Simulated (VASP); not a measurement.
Write the native input for VASP 6.6.1 that does the following.

```
Task                   : single point
Functional             : r2SCAN
Potentials or basis    : VASP PAW PBE potentials, release 64 (Ti_sv, Si)
Cutoff                 : 550 eV
k mesh                 : 14 × 14 × 10
Occupations            : fermi-dirac, width 0.05 eV
Spin                   : no spin polarisation
Dipole correction      : no
Further INCAR settings : ALGO = Normal; EDIFF = 1e-06; NBANDS = 15
```

The system is TiSi.

```
Ti Si
1.0
     1.81618   -2.11762    0.00000
     1.81618    2.11762    0.00000
     0.00000    0.00000    3.80393
Ti Si
1 1
Cartesian
  1.8162 0.0000 0.0000
  0.0000 0.0000 1.9020
```

One way to write it, as run:

POSCAR

```
TiSi
1.0
    1.8161780000     -2.1176240000      0.0000000000
    1.8161780000      2.1176240000      0.0000000000
    0.0000000000      0.0000000000      3.8039340000
Ti Si
1 1
Direct
    0.5000000000      0.5000000000      0.0000000000
    0.0000000000      0.0000000000      0.5000000000
```

INCAR.step1

```
SYSTEM = TiSi
PREC = Accurate ; ENCUT = 550
ISMEAR = -1 ; SIGMA = 0.05
LREAL = .FALSE. ; LASPH = .TRUE.
NELM = 120 ; NBANDS = 15
GGA = PE ; ALGO = Normal
EDIFF = 1E-5 ; LWAVE = .TRUE.
LCHARG = .FALSE. ; GGA_COMPAT = .FALSE.
```

INCAR.step2

```
SYSTEM = TiSi
PREC = Accurate ; ENCUT = 550
EDIFF = 1E-6 ; ISMEAR = -1
SIGMA = 0.05 ; LREAL = .FALSE.
LASPH = .TRUE. ; NELM = 120
ALGO = Normal ; ISIF = 2
LWAVE = .FALSE. ; LCHARG = .FALSE.
METAGGA = R2SCAN ; LMIXTAU = .TRUE.
NBANDS = 15 ; ISTART = 1
GGA_COMPAT = .FALSE.
```

KPOINTS

```
regular mesh
0
G
  14 14 10
  0 0 0
```

Potentials or basis: VASP PAW PBE potentials, release 64 (Ti_sv, Si).

Command:

```console
$ cat potpaw_PBE.64/Ti_sv/POTCAR potpaw_PBE.64/Si/POTCAR > POTCAR
$ cp INCAR.step1 INCAR
$ mpirun -np 1 vasp_std > vasp.out
$ cp INCAR.step2 INCAR
$ mpirun -np 1 vasp_std > vasp.out
```

It gave:

| Property | Result |
| --- | --- |
| Pressure | -1.4 GPa |
| Band gap on the k mesh | zero (bands 8 and 9 overlap by 1.60 eV) |

Caveat: the PAW data sets were made with another functional, which shifts forces and pressure a little.

Wall time 6.7 min on 1 thread of Oxide Virtual Turin-like Processor (shared host), peak memory 0.25 GiB.
